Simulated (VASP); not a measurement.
# Ga2AsP (R3m) in VASP: single point with r2SCAN

Aim: the single point of Ga2AsP with r2SCAN.

Program: VASP 6.6.1. These are calculated values, not measurements. Logs are shortened: lines on timing, memory, paths and dates and some standing lists are left out, and cuts for length are marked.

## Step 1: The cell of the first run

It takes space group R3m (No. 160, trigonal). The conventional cell has a = 3.960 Å, b = 3.960 Å, c = 19.402 Å, α = 90.00°, β = 90.00°, γ = 120.00°. Within 3.2 Å of Ga (site symmetry 3m) lie 3 P at 2.43 Å and 1 As at 2.43 Å. Ga (site symmetry 3m) has 1 P at 2.43 Å and 3 As at 2.43 Å within 3.2 Å. P (site symmetry 3m) has 4 Ga at 2.43 Å within 3.2 Å. Within 3.2 Å of As (site symmetry 3m) lie 4 Ga at 2.43 Å.

## Step 2: Single point, r2SCAN

The input, POSCAR:

```
Ga2AsP
1.0
    0.0000000000     -2.8004517700     -2.8004517700
   -2.8004517700      0.0000000000     -2.8004517700
    2.8004517700      2.8004517700     -5.6009035400
Ga P As
2 1 1
Direct
    0.5000000000      0.5000000000      0.5000000000
    0.0000000000      0.0000000000      0.0000000000
    0.8750000000      0.8750000000      0.3750000000
    0.3750000000      0.3750000000      0.8750000000
```

The input, INCAR.step1:

```
PREC     = Accurate       # precision mode
ENCUT    = 550            # plane-wave cutoff, eV
ISMEAR   = 0              # smearing method
SIGMA    = 0.1            # smearing width, eV
LREAL    = F              # projectors in reciprocal space
LASPH    = T              # aspherical terms in the spheres
NELM     = 120            # most SCF steps
NBANDS   = 26             # bands
GGA      = PE             # functional
ALGO     = Normal         # electronic algorithm
EDIFF    = 1E-5           # SCF threshold, eV
LWAVE    = T              # write WAVECAR
LCHARG   = F              # write CHGCAR
GGA_COMPAT= F
```

The input, INCAR.step2:

```
PREC     = Accurate       # precision mode
ENCUT    = 550            # plane-wave cutoff, eV
EDIFF    = 1E-6           # SCF threshold, eV
ISMEAR   = 0              # smearing method
SIGMA    = 0.1            # smearing width, eV
LREAL    = F              # projectors in reciprocal space
LASPH    = T              # aspherical terms in the spheres
NELM     = 120            # most SCF steps
ALGO     = Normal         # electronic algorithm
ISIF     = 2              # what is computed and relaxed
LWAVE    = F              # write WAVECAR
LCHARG   = F              # write CHGCAR
METAGGA  = R2SCAN         # meta-GGA
LMIXTAU  = T            
NBANDS   = 26             # bands
ISTART   = 1            
GGA_COMPAT= F
```

The input, KPOINTS:

```
Automatic mesh
0
Gamma
  6 6 6
```

Potentials or basis: VASP PAW PBE potentials, release 64 (Ga_d, P, As).

The run is started by

```
> cat potpaw_PBE.64/Ga_d/POTCAR potpaw_PBE.64/P/POTCAR potpaw_PBE.64/As/POTCAR > POTCAR
> cp INCAR.step1 INCAR
> mpirun -np 1 vasp_std > vasp.out
> cp INCAR.step2 INCAR
> mpirun -np 1 vasp_std > vasp.out
```

OUTCAR:

```text
PREC = Accurate
   ENCUT = 550
   EDIFF = 1E-6
   ISMEAR = 0
   LREAL = F
   LASPH = T
   NELM = 120
   ISIF = 2
   METAGGA = R2SCAN
   ISTART = 1

 ion  position               nearest neighbor table
   1  0.500  0.500  0.500-   3 2.43   4 2.43   3 2.43   3 2.43
   2  0.000  0.000  0.000-   3 2.43   4 2.43   4 2.43   4 2.43
   3  0.875  0.875  0.375-   1 2.43   1 2.43   1 2.43   2 2.43
   4  0.375  0.375  0.875-   2 2.43   2 2.43   1 2.43   2 2.43

  LATTYP: Found a trigonal (rhomboedric) cell.
 ALAT       =     6.8596778858
 COS(alpha) =     0.8333333333

  Lattice vectors:

 A1 = (   2.8004517700,   5.6009035400,  -2.8004517700)
 A2 = (   5.6009035400,   2.8004517700,  -2.8004517700)
 A3 = (   2.8004517700,   2.8004517700,  -5.6009035400)

Analysis of symmetry for initial positions (statically):
=====================================================================
 Subroutine PRICEL returns:
 Original cell was already a primitive cell.

 Routine SETGRP: Setting up the symmetry group for a
 trigonal (rhombohedral) supercell.

 Subroutine GETGRP returns: Found  6 space group operations
 (whereof  6 operations were pure point group operations)
 out of a pool of 12 trial point group operations.

The static configuration has the point symmetry C_3v.

Analysis of symmetry for dynamics (positions and initial velocities):
=====================================================================
 Subroutine PRICEL returns:
 Original cell was already a primitive cell.

 Routine SETGRP: Setting up the symmetry group for a
 trigonal (rhombohedral) supercell.

 Subroutine GETGRP returns: Found  6 space group operations
 (whereof  6 operations were pure point group operations)
 out of a pool of 12 trial point group operations.

The dynamic configuration has the point symmetry C_3v.

 Subroutine INISYM returns: Found  6 space group operations
 (whereof  6 operations are pure point group operations),
 and found     1 'primitive' translations

----------------------------------------------------------------------------------------

                                     Primitive cell

  volume of cell :      87.8505

  direct lattice vectors                    reciprocal lattice vectors
     0.000000000 -2.800451770 -2.800451770     0.089271311 -0.267813932 -0.089271311
    -2.800451770  0.000000000 -2.800451770    -0.267813932  0.089271311 -0.089271311
     2.800451770  2.800451770 -5.600903540     0.089271311  0.089271311 -0.089271311

  length of vectors
     3.960436874  3.960436874  6.859677886     0.296079442  0.296079442  0.154622446

  position of ions in fractional coordinates (direct lattice)
     0.500000000  0.500000000  0.500000000
     0.000000000  0.000000000  0.000000000
     0.875000000  0.875000000  0.375000000
     0.375000000  0.375000000  0.875000000

  ion indices of the primitive-cell ions
   primitive index   ion index
                 1           1
                 2           2
                 3           3
                 4           4

----------------------------------------------------------------------------------------

 KPOINTS: Automatic mesh

Automatic generation of k-mesh.
 Grid dimensions read from file:
 generate k-points for:    6    6    6

 Generating k-lattice:

  Cartesian coordinates                     Fractional coordinates (reciprocal lattice)
     0.014878552 -0.044635655 -0.014878552     0.166666667  0.000000000 -0.000000000
    -0.044635655  0.014878552 -0.014878552     0.000000000  0.166666667 -0.000000000
     0.014878552  0.014878552 -0.014878552     0.000000000  0.000000000  0.166666667

  Length of vectors
     0.049346574  0.049346574  0.025770408

  Shift w.r.t. Gamma in fractional coordinates (k-lattice)
     0.000000000  0.000000000  0.000000000

 Subroutine IBZKPT returns following result:
 ===========================================

 Found     32 irreducible k-points:

 Following reciprocal coordinates:
            Coordinates               Weight
  0.000000  0.000000  0.000000      1.000000
  0.166667  0.000000 -0.000000      6.000000
  0.333333  0.000000 -0.000000      6.000000
  0.500000  0.000000  0.000000      3.000000
  0.166667  0.166667 -0.000000      6.000000
  0.333333  0.166667 -0.000000     12.000000
[... 16 lines left out ...]
 -0.166667  0.500000  0.166667     12.000000
 -0.333333 -0.333333  0.166667      6.000000
 [... further k-points ...]
   k-points           NKPTS =     32   k-points in BZ     NKDIM =     32   number of bands    NBANDS=     26
   number of dos      NEDOS =    301   number of ions     NIONS =      4
   total plane-waves  NPLWV =  48600
   dimension x,y,z NGX =    30 NGY =   30 NGZ =   54
   dimension x,y,z NGXF=    60 NGYF=   60 NGZF=  108
   ions per type =               2   1   1
   NGX,Y,Z   is equivalent  to a cutoff of  12.59, 12.59, 13.09 a.u.
   NGXF,Y,Z  is equivalent  to a cutoff of  25.19, 25.19, 26.17 a.u.
 SYSTEM =  unknown system
   PREC   = accura    normal or accurate (medium, high low for compatibility)
   ISTART =      1    job   : 0-new  1-cont  2-samecut
   ICHARG =      0    charge: 1-file 2-atom 10-const
   ISPIN  =      1    spin polarized calculation?
   LNONCOLLINEAR =      F non collinear calculations
   LSORBIT =      F    spin-orbit coupling
   LASPH  =      T    aspherical Exc in radial PAW
   ENCUT  =  550.0 eV  40.42 Ry    6.36 a.u.   7.57  7.57 13.12*2*pi/ulx,y,z
   NELM   =    120;   NELMIN=  2; NELMDL=  0     # of ELM steps
   EDIFF  = 0.1E-05   stopping-criterion for ELM
   LREAL  =      F    real-space projection
   EDIFFG = 0.1E-04   stopping-criterion for IOM
   NSW    =      0    number of steps for IOM
   IBRION =     -1    ionic relax: 0-MD 1-quasi-New 2-CG
   NFREE  =      0    steps in history (QN), initial steepest desc. (CG)
   ISIF   =      2    stress and relaxation
   ISYM   =      2    0-nonsym 1-usesym 2-fastsym
   POTIM  = 0.5000    time-step for ionic-motion
   TEBEG  =    0.0;   TEEND  =   0.0 temperature during run
   PSTRESS=    0.0 pullay stress
   NELECT =      36.0000    total number of electrons
   NUPDOWN=      -1.0000    fix difference up-down
   EMIN   =  10.00;   EMAX   =-10.00  energy-range for DOS
   EFERMI =   0.00;   METHOD = LEGACY
   ISMEAR =     0;   SIGMA  =   0.10  broadening in eV -4-tet -1-fermi 0-gaus
   EFERMI_NEDOS =   21; number of points for ismear=-14 and -15
   IALGO  =     38    algorithm
   IMIX   =      4    mixing-type and parameters
     AMIX     =   0.40;   BMIX     =  1.00
     AMIX_MAG =   1.60;   BMIX_MAG =  1.00
  volume/ion in A,a.u.               =      21.96       148.21
  Fermi-wavevector in a.u.,A,eV,Ry     =   1.215983  2.297875 20.117780  1.478615
  Thomas-Fermi vector in A             =   2.351352
   LORBIT       =      0    0 simple, 1 ext, 2 COOP (PROOUT), +10 PAW based schemes
   METAGGA = R2SCAN    functional components
   LHFCALC =     F    Hartree Fock is set to
   AEXX    =    0.0000 exact exchange contribution
   IVDW    =     0    specifies the selected vdW correction
   LEPSILON=     F    determine dielectric tensor
   LRPA    =     F    only Hartree local field effects (RPA)
 non-spin polarized calculation
 Gauss-broadening in eV      SIGMA  =   0.10
  energy-cutoff  :      550.00
  volume of cell :       87.85
 maximum number of plane-waves:      2610
   NGX = 15   NGY = 15   NGZ = 27

 number of electron      36.0000024 magnetization

 Free energy of the ion-electron system (eV)
  ---------------------------------------------------
  ext. energy  EPLUGINS =         0.00000000
  ---------------------------------------------------
  free energy    TOTEN  =       -48.42458280 eV

  energy without entropy =      -48.42458280  energy(sigma->0) =      -48.42458280

 E-fermi :   4.3081     XC(G=0): -10.2731

 val. band max:        3.8163045258   @ k =   0.0000   0.0000   0.0000
 cond. band min:       5.2339976457   @ k =   0.0000   0.0000   0.0000
 fundamental gap:      1.4176931199
 Fermi energy:         4.3080750487

 k-point     1 :       0.0000    0.0000    0.0000
  band No.  band energies     occupation
      1     -11.3673      2.00000
      2     -11.2987      2.00000
      3     -11.2986      2.00000
      4     -11.2786      2.00000
      5     -11.2399      2.00000
      6     -11.2398      2.00000
[... 18 lines left out ...]
     25       8.8435      0.00000
     26      12.3052      0.00000

 k-point     2 :       0.1667    0.0000   -0.0000
  band No.  band energies     occupation
      1     -11.3781      2.00000
      2     -11.3071      2.00000
      3     -11.2897      2.00000
      4     -11.2721      2.00000
      5     -11.2437      2.00000
      6     -11.2325      2.00000
[... 18 lines left out ...]
     25       9.7904      0.00000
     26      12.3108      0.00000

 k-point     3 :       0.3333    0.0000   -0.0000
  band No.  band energies     occupation
      1     -11.4028      2.00000
      2     -11.3276      2.00000
      3     -11.2724      2.00000
      4     -11.2573      2.00000
      5     -11.2427      2.00000
      6     -11.2200      2.00000
[... 18 lines left out ...]
     25      11.4879      0.00000
     26      11.9074      0.00000

 k-point     4 :       0.5000    0.0000    0.0000
  band No.  band energies     occupation
      1     -11.4157      2.00000
      2     -11.3378      2.00000
      3     -11.2641      2.00000
      4     -11.2487      2.00000
      5     -11.2423      2.00000
      6     -11.2158      2.00000
[... 18 lines left out ...]
     25      11.0569      0.00000
     26      11.3806      0.00000
[... 496 lines left out ...]
      1     -11.4170      2.00000
      2     -11.3393      2.00000
      3     -11.2687      2.00000
      4     -11.2506      2.00000
      5     -11.2314      2.00000
      6     -11.2218      2.00000
[... 18 lines left out ...]
     25      12.1091      0.00000
     26      12.6613      0.00000

 k-point    23 :      -0.1667    0.5000    0.1667
  band No.  band energies     occupation
      1     -11.4150      2.00000
      2     -11.3389      2.00000
      3     -11.2676      2.00000
      4     -11.2482      2.00000
      5     -11.2354      2.00000
      6     -11.2215      2.00000
[... 18 lines left out ...]
     25      11.5880      0.00000
     26      12.6603      0.00000

 k-point    24 :      -0.3333   -0.3333    0.1667
  band No.  band energies     occupation
      1     -11.4072      2.00000
      2     -11.3312      2.00000
      3     -11.2747      2.00000
      4     -11.2602      2.00000
      5     -11.2312      2.00000
      6     -11.2215      2.00000
[... 18 lines left out ...]
     25      12.4421      0.00000
     26      12.7141      0.00000

 [... further k-points ...]

------------------------ aborting loop because EDIFF is reached ----------------------------------------

  FORCE on cell =-STRESS in cart. coord.  units (eV):
  Direction    XX          YY          ZZ          XY          YZ          ZX
  --------------------------------------------------------------------------------------
  -------------------------------------------------------------------------------------
  Total       -0.8774977     -0.8774977     -0.8774977     -0.0383740      0.0383740      0.0383740
  in kB      -16.0034014    -16.0034014    -16.0034014     -0.6998469      0.6998469      0.6998469
  external PRESSURE =     -16.0034014 kB  Pullay stress =       0.0000000 kB

 VOLUME and BASIS-vectors are now :
 -----------------------------------------------------------------------------
  energy-cutoff  :      550.00
  volume of cell :       87.85
      direct lattice vectors                 reciprocal lattice vectors
     0.000000000 -2.800451770 -2.800451770     0.089271311 -0.267813932 -0.089271311
    -2.800451770  0.000000000 -2.800451770    -0.267813932  0.089271311 -0.089271311
     2.800451770  2.800451770 -5.600903540     0.089271311  0.089271311 -0.089271311

 POSITION                                       TOTAL-FORCE (eV/Angst)
 -----------------------------------------------------------------------------------
      0.00000      0.00000     -5.60090        -0.353800     -0.353800      0.353800
      0.00000      0.00000      0.00000         0.352149      0.352149     -0.352149
     -1.40023     -1.40023     -7.00113        -0.024860     -0.024860      0.024860
      1.40023      1.40023     -7.00113         0.026510      0.026510     -0.026510
 -----------------------------------------------------------------------------------
    total drift:                                0.004163      0.004163     -0.003148

  FREE ENERGIE OF THE ION-ELECTRON SYSTEM (eV)
  ---------------------------------------------------
  free  energy   TOTEN  =       -48.4245828009 eV

  energy  without entropy=      -48.4245828009  energy(sigma->0) =      -48.42458280
```

It took 5 min on 1 thread of Intel Xeon 8481C, shared host; peak memory 0.27 GiB.

What came out:

| Item | Value |
| --- | --- |
| Free energy | -48.4246 eV |
| Pressure | -1.6 GPa |
| Largest force | 0.613 eV/Å |
| Band gap on the k mesh | 1.42 eV |

Forces in eV/Å, atoms in the order of the input:
```
Ga  -0.354 -0.354  0.354
Ga   0.352  0.352 -0.352
P   -0.025 -0.025  0.025
As   0.027  0.027 -0.027
```

Stress tensor (GPa, compression positive):
```
-1.60 -0.07  0.07
-0.07 -1.60  0.07
 0.07  0.07 -1.60
```

Levels at points of the mesh, in eV from the valence-band top:
| k point | band 14 | band 15 | band 16 | band 17 | band 18 | band 19 | band 20 | band 21 | band 22 | band 23 |
| --- | --- | --- | --- | --- | --- | --- | --- | --- | --- | --- |
| (0.00, 0.00, 0.00) | -1.16 | -1.16 | -0.02 | 0.00 | 0.00 | 1.42 | 1.60 | 4.10 | 4.10 | 4.11 |
| (0.50, 0.00, 0.00) | -6.20 | -3.24 | -3.22 | -2.08 | -2.04 | 2.57 | 2.69 | 5.10 | 5.17 | 6.77 |
| (0.50, 0.50, 0.00) | -6.67 | -2.71 | -2.71 | -1.15 | -1.15 | 1.60 | 1.87 | 2.03 | 5.01 | 5.02 |
| (0.00, 0.00, 0.50) | -4.00 | -0.79 | -0.79 | -0.58 | -0.58 | 2.04 | 2.10 | 4.88 | 4.88 | 5.10 |

Caveat: the PAW data sets were made with another functional, which shifts forces and pressure a little. A k mesh can miss the band edges.
